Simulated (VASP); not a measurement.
# GaCo3N (P1) in VASP: single point with PBE

Aim: the single point of GaCo3N with PBE.

Program: VASP 6.6.1. These are calculated values, not measurements. Logs are shortened: lines on timing, memory, paths and dates and some standing lists are left out, and cuts for length are marked.

**1. The cell of the first run**

The typed cell holds 5 atoms: a = 3.719 Å, b = 3.709 Å, c = 3.727 Å, α = 90.06°, β = 89.47°, γ = 89.79°.

**2. Single point, PBE, collinear spin, ferromagnetic start**

INCAR reads:

```
PREC = Accurate
ENCUT = 520
EDIFF = 1E-6
ISMEAR = -1
SIGMA = 0.1
LREAL = F
LASPH = T
NELM = 150
ALGO = Normal
ISIF = 2
LWAVE = F
LCHARG = F
ISPIN = 2
MAGMOM = 0 1 1.1 1 0
LORBIT = 11
LMAXMIX = 4
GGA = PE
NBANDS = 34
```

KPOINTS reads:

```
Automatic mesh
0
Gamma
  5 5 5
  0 0.5 0.5
```

POSCAR reads:

```
GaCo3N
1.0
    3.7192670000      0.0066860000      0.0172280000
    0.0066860000      3.7094810000     -0.0018780000
    0.0172280000     -0.0018780000      3.7269410000
Ga Co N
1 3 1
Direct
    0.0442720000      0.9996310000      0.9947160000
    0.9817100000      0.5382140000      0.5218020000
    0.5064820000      0.0069210000      0.5436760000
    0.4907790000      0.4874870000      0.9375420000
    0.4806250000      0.5049420000      0.4751460000
```

Potentials or basis: VASP PAW PBE potentials, release 64 (Ga_d, Co, N).

Started as:

```console
> cat potpaw_PBE.64/Ga_d/POTCAR potpaw_PBE.64/Co/POTCAR potpaw_PBE.64/N/POTCAR > POTCAR
> mpirun -np 1 vasp_std > vasp.out
```

OUTCAR:

```text
PREC = Accurate
   ENCUT = 520
   EDIFF = 1E-6
   ISMEAR = -1
   LREAL = F
   LASPH = T
   NELM = 150
   ISIF = 2
   ISPIN = 2
   LORBIT = 11
   GGA = PE

 ion  position               nearest neighbor table
   1  0.044  1.000  0.995-   3 2.39   4 2.47   2 2.47   4 2.53   2 2.62   3 2.62   2 2.68   3 2.68
                             4 2.75   2 2.81   4 2.82   3 2.85
   2  0.982  0.538  0.522-   5 1.87   5 1.88   4 2.39   4 2.46   1 2.47   3 2.48   1 2.62   3 2.62
                             3 2.65   1 2.68   3 2.77   1 2.81   4 2.86   4 2.88
   3  0.506  0.007  0.544-   5 1.87   5 1.88   4 2.31   1 2.39   4 2.42   2 2.48   2 2.62   1 2.62
                             2 2.65   1 2.68   2 2.77   1 2.85   4 2.88   4 2.97
   4  0.491  0.487  0.938-   5 1.73   5 2.00   3 2.31   2 2.39   3 2.42   2 2.46   1 2.47   1 2.53
                             1 2.75   1 2.82   2 2.86   2 2.88   3 2.88   3 2.97
   5  0.481  0.505  0.475-   4 1.73   2 1.87   3 1.87   2 1.88   3 1.88   4 2.00

  LATTYP: Found a triclinic cell.
 ALAT       =     5.2409099059
 B/A-ratio  =     0.7111324863
 C/A-ratio  =     0.7077945562
 COS(alpha) =     0.0010018245
 COS(beta)  =     0.0032655921
 COS(gamma) =     0.7045655378

  Lattice vectors:

 A1 = (   3.7020390000,   0.0085640000,  -3.7097130000)
 A2 = (  -0.0172280000,   0.0018780000,  -3.7269410000)
 A3 = (   0.0066860000,   3.7094810000,  -0.0018780000)

Analysis of symmetry for initial positions (statically):
=====================================================================
 Subroutine PRICEL returns:
 Original cell was already a primitive cell.

 Routine SETGRP: Setting up the symmetry group for a
 triclinic supercell.

 Subroutine GETGRP returns: Found  1 space group operations
 (whereof  1 operations were pure point group operations)
 out of a pool of  2 trial point group operations.

The static configuration has the point symmetry C_1 .

Analysis of symmetry for dynamics (positions and initial velocities):
=====================================================================
 Subroutine PRICEL returns:
 Original cell was already a primitive cell.

 Routine SETGRP: Setting up the symmetry group for a
 triclinic supercell.

 Subroutine GETGRP returns: Found  1 space group operations
 (whereof  1 operations were pure point group operations)
 out of a pool of  2 trial point group operations.

The dynamic configuration has the point symmetry C_1 .

Analysis of structural, dynamic, and magnetic symmetry:
=====================================================================
 Subroutine PRICEL returns:
 Original cell was already a primitive cell.

 Routine SETGRP: Setting up the symmetry group for a
 triclinic supercell.

 Subroutine GETGRP returns: Found  1 space group operations
 (whereof  1 operations were pure point group operations)
 out of a pool of  2 trial point group operations.

The overall configuration has the point symmetry C_1 .

 Subroutine INISYM returns: Found  1 space group operations
 (whereof  1 operations are pure point group operations),
 and found     1 'primitive' translations

----------------------------------------------------------------------------------------

                                     Primitive cell

  volume of cell :      51.4176

  direct lattice vectors                    reciprocal lattice vectors
     3.719267000  0.006686000  0.017228000     0.268876814 -0.000485255 -0.001243143
     0.006686000  3.709481000 -0.001878000    -0.000485255  0.269580436  0.000138084
     0.017228000 -0.001878000  3.726941000    -0.001243143  0.000138084  0.268322379

  length of vectors
     3.719312910  3.709487501  3.726981292     0.268880126  0.269580908  0.268325294

  position of ions in fractional coordinates (direct lattice)
     0.044272000  0.999631000  0.994716000
     0.981710000  0.538214000  0.521802000
     0.506482000  0.006921000  0.543676000
     0.490779000  0.487487000  0.937542000
     0.480625000  0.504942000  0.475146000

  ion indices of the primitive-cell ions
   primitive index   ion index
                 1           1
                 2           2
                 3           3
                 4           4
                 5           5

----------------------------------------------------------------------------------------

 KPOINTS: Automatic mesh

Automatic generation of k-mesh.
 Grid dimensions read from file:
 generate k-points for:    5    5    5

 Generating k-lattice:

  Cartesian coordinates                     Fractional coordinates (reciprocal lattice)
     0.053775363 -0.000097051 -0.000248629     0.200000000 -0.000000000  0.000000000
    -0.000097051  0.053916087  0.000027617    -0.000000000  0.200000000  0.000000000
    -0.000248629  0.000027617  0.053664476     0.000000000 -0.000000000  0.200000000

  Length of vectors
     0.053776025  0.053916182  0.053665059

  Shift w.r.t. Gamma in fractional coordinates (k-lattice)
     0.000000000  0.500000000  0.500000000

 Subroutine IBZKPT returns following result:
 ===========================================

 Found     63 irreducible k-points:

 Following reciprocal coordinates:
            Coordinates               Weight
  0.000000  0.100000  0.100000      2.000000
  0.200000  0.100000  0.100000      2.000000
  0.400000  0.100000  0.100000      2.000000
 -0.400000  0.100000  0.100000      2.000000
 -0.200000  0.100000  0.100000      2.000000
  0.000000  0.300000  0.100000      2.000000
[... 16 lines left out ...]
  0.400000 -0.100000  0.100000      2.000000
 -0.400000 -0.100000  0.100000      2.000000
 [... further k-points ...]
   k-points           NKPTS =     63   k-points in BZ     NKDIM =     63   number of bands    NBANDS=     34
   number of dos      NEDOS =    301   number of ions     NIONS =      5
   total plane-waves  NPLWV =  21952
   dimension x,y,z NGX =    28 NGY =   28 NGZ =   28
   dimension x,y,z NGXF=    56 NGYF=   56 NGZF=   56
   ions per type =               1   3   1
   NGX,Y,Z   is equivalent  to a cutoff of  12.52, 12.55, 12.49 a.u.
   NGXF,Y,Z  is equivalent  to a cutoff of  25.03, 25.10, 24.98 a.u.
 SYSTEM =  unknown system
   PREC   = accura    normal or accurate (medium, high low for compatibility)
   ISTART =      0    job   : 0-new  1-cont  2-samecut
   ICHARG =      2    charge: 1-file 2-atom 10-const
   ISPIN  =      2    spin polarized calculation?
   LNONCOLLINEAR =      F non collinear calculations
   LSORBIT =      F    spin-orbit coupling
   LASPH  =      T    aspherical Exc in radial PAW
   ENCUT  =  520.0 eV  38.22 Ry    6.18 a.u.   6.92  6.90  6.93*2*pi/ulx,y,z
   NELM   =    150;   NELMIN=  2; NELMDL= -5     # of ELM steps
   EDIFF  = 0.1E-05   stopping-criterion for ELM
   LREAL  =      F    real-space projection
   EDIFFG = 0.1E-04   stopping-criterion for IOM
   NSW    =      0    number of steps for IOM
   IBRION =     -1    ionic relax: 0-MD 1-quasi-New 2-CG
   NFREE  =      0    steps in history (QN), initial steepest desc. (CG)
   ISIF   =      2    stress and relaxation
   ISYM   =      2    0-nonsym 1-usesym 2-fastsym
   POTIM  = 0.5000    time-step for ionic-motion
   TEBEG  =    0.0;   TEEND  =   0.0 temperature during run
   PSTRESS=    0.0 pullay stress
   NELECT =      45.0000    total number of electrons
   NUPDOWN=      -1.0000    fix difference up-down
   EMIN   =  10.00;   EMAX   =-10.00  energy-range for DOS
   EFERMI =   0.00;   METHOD = LEGACY
   ISMEAR =    -1;   SIGMA  =   0.10  broadening in eV -4-tet -1-fermi 0-gaus
   EFERMI_NEDOS =   21; number of points for ismear=-14 and -15
   IALGO  =     38    algorithm
   IMIX   =      4    mixing-type and parameters
     AMIX     =   0.40;   BMIX     =  1.00
     AMIX_MAG =   1.60;   BMIX_MAG =  1.00
  volume/ion in A,a.u.               =      10.28        69.40
  Fermi-wavevector in a.u.,A,eV,Ry     =   1.565939  2.959196 33.363744  2.452166
  Thomas-Fermi vector in A             =   2.668341
   LORBIT       =     11    0 simple, 1 ext, 2 COOP (PROOUT), +10 PAW based schemes
   GGA     = PE    functional components
   LHFCALC =     F    Hartree Fock is set to
   AEXX    =    0.0000 exact exchange contribution
   IVDW    =     0    specifies the selected vdW correction
   LEPSILON=     F    determine dielectric tensor
   LRPA    =     F    only Hartree local field effects (RPA)
 spin polarized calculation
  energy-cutoff  :      520.00
  volume of cell :       51.42
 maximum number of plane-waves:      1397
   NGX = 13   NGY = 13   NGZ = 13

 number of electron      45.0000016 magnetization       2.1373542

 Free energy of the ion-electron system (eV)
  ---------------------------------------------------
  ext. energy  EPLUGINS =         0.00000000
  ---------------------------------------------------
  free energy    TOTEN  =       -32.31304438 eV

  energy without entropy =      -32.17117357  energy(sigma->0) =      -32.24210897

 E-fermi :  10.2061     XC(G=0): -13.2122

 val. band max:       10.2045669885   @ k =   0.2000   0.1000   0.1000
 cond. band min:      10.2095624468   @ k =  -0.4000   0.5000   0.1000
 fundamental gap:      0.0049954584
 Fermi energy:        10.2060758992

 spin component 1

 k-point     1 :       0.0000    0.1000    0.1000
  band No.  band energies     occupation
      1      -7.8232      1.00000
      2      -4.8320      1.00000
      3      -4.8312      1.00000
      4      -4.8071      1.00000
      5      -4.8055      1.00000
      6      -4.7994      1.00000
[... 26 lines left out ...]
     33      21.5453      0.00000
     34      22.5087      0.00000

 k-point     2 :       0.2000    0.1000    0.1000
  band No.  band energies     occupation
      1      -7.6493      1.00000
      2      -4.8294      1.00000
      3      -4.8155      1.00000
      4      -4.8069      1.00000
      5      -4.8030      1.00000
      6      -4.7980      1.00000
[... 26 lines left out ...]
     33      20.4974      0.00000
     34      22.3784      0.00000
[... 775 lines left out ...]
     33      20.8424      0.00000
     34      22.0689      0.00000

 k-point    24 :      -0.4000   -0.1000    0.1000
  band No.  band energies     occupation
      1      -7.3350      1.00000
      2      -4.8204      1.00000
      3      -4.8124      1.00000
      4      -4.8045      1.00000
      5      -4.8005      1.00000
      6      -4.7767      1.00000
[... 26 lines left out ...]
     33      20.7847      0.00000
     34      22.1138      0.00000

 [... further k-points ...]

 spin component 2

 k-point     1 :       0.0000    0.1000    0.1000
  band No.  band energies     occupation
      1      -7.7193      1.00000
      2      -4.8403      1.00000
      3      -4.8393      1.00000
      4      -4.8149      1.00000
      5      -4.8131      1.00000
      6      -4.8055      1.00000
[... 26 lines left out ...]
     33      21.6878      0.00000
     34      22.6299      0.00000

 k-point     2 :       0.2000    0.1000    0.1000
  band No.  band energies     occupation
      1      -7.5449      1.00000
      2      -4.8378      1.00000
      3      -4.8234      1.00000
      4      -4.8146      1.00000
      5      -4.8107      1.00000
      6      -4.8044      1.00000
[... 26 lines left out ...]
     33      20.6001      0.00000
     34      22.4607      0.00000
[... 775 lines left out ...]
     33      21.0042      0.00000
     34      22.1995      0.00000

 k-point    24 :      -0.4000   -0.1000    0.1000
  band No.  band energies     occupation
      1      -7.2296      1.00000
      2      -4.8291      1.00000
      3      -4.8197      1.00000
      4      -4.8123      1.00000
      5      -4.8074      1.00000
      6      -4.7847      1.00000
[... 26 lines left out ...]
     33      20.9483      0.00000
     34      22.2391      0.00000

 [... further k-points ...]
[... 5 lines left out ...]
  --------------------------------------------------------------------------------------
  -------------------------------------------------------------------------------------
  Total        3.0232678      4.1970538      5.5314235     -0.2653404      0.9177763     -1.0226075
  in kB       94.2052247    130.7804765    172.3595236     -8.2680256     28.5979701    -31.8645190
  external PRESSURE =     132.4484083 kB  Pullay stress =       0.0000000 kB

 VOLUME and BASIS-vectors are now :
 -----------------------------------------------------------------------------
  energy-cutoff  :      520.00
  volume of cell :       51.42
      direct lattice vectors                 reciprocal lattice vectors
     3.719267000  0.006686000  0.017228000     0.268876814 -0.000485255 -0.001243143
     0.006686000  3.709481000 -0.001878000    -0.000485255  0.269580436  0.000138084
     0.017228000 -0.001878000  3.726941000    -0.001243143  0.000138084  0.268322379

 POSITION                                       TOTAL-FORCE (eV/Angst)
 -----------------------------------------------------------------------------------
      0.18848      3.70654      3.70613        -1.195014      0.177428      0.560935
      3.66383      2.00208      1.96063         0.540326     -0.535863     -1.373161
      1.89315      0.02804      2.03496         0.109680     -0.232041     -2.090002
      1.84475      1.80984      3.50170         0.126225      0.480368      5.029039
      1.79913      1.87539      1.77817         0.418784      0.110109     -2.126811
 -----------------------------------------------------------------------------------
    total drift:                                0.000299      0.000552      0.000027

  FREE ENERGIE OF THE ION-ELECTRON SYSTEM (eV)
  ---------------------------------------------------
  free  energy   TOTEN  =       -32.3130443750 eV

  energy  without entropy=      -32.1711735704  energy(sigma->0) =      -32.24210897

 total charge

# of ion       s       p       d       tot
------------------------------------------
    1        0.862   0.811  10.024  11.697
    2        0.418   0.582   7.516   8.515
    3        0.431   0.594   7.528   8.552
    4        0.455   0.634   7.557   8.646
    5        1.244   2.535   0.000   3.779
--------------------------------------------------
tot          3.410   5.156  32.625  41.190

 magnetization (x)

# of ion       s       p       d       tot
------------------------------------------
    1       -0.006  -0.018  -0.007  -0.031
    2        0.003  -0.000   0.702   0.705
    3        0.003   0.001   0.696   0.700
    4        0.004   0.008   0.716   0.728
    5        0.001   0.050   0.000   0.051
--------------------------------------------------
tot          0.005   0.041   2.108   2.153
```

It took 2.5 min on 1 thread of Intel Xeon Platinum 8559C (Emerald Rapids), shared host; peak memory 0.29 GiB.

What came out:

```yaml
Free_energy: -32.3130 eV
Pressure: 13.2 GPa
Largest_force: 5.054 eV/Å
Net_moment: 2.14 μB per cell
Site_moments: Ga -0.03; Co +0.70, +0.73 (each value once); N +0.05 μB
Valence_electrons_inside_the_program's_atomic_spheres: Ga 11.70; Co 8.52, 8.55, 8.65; N 3.78
```

Forces on the atoms (eV/Å):
```
Ga  -1.195  0.177  0.561
Co   0.540 -0.536 -1.373
Co   0.110 -0.232 -2.090
Co   0.126  0.480  5.029
N    0.419  0.110 -2.127
```

Caveat: the cell stands under pressure; forces of over 1 eV/Å act on the atoms, so gaps and moduli don't describe the material at rest. With open d or f shells a metallic result of PBE can be an artefact of self-interaction; +U or a hybrid may open a gap.
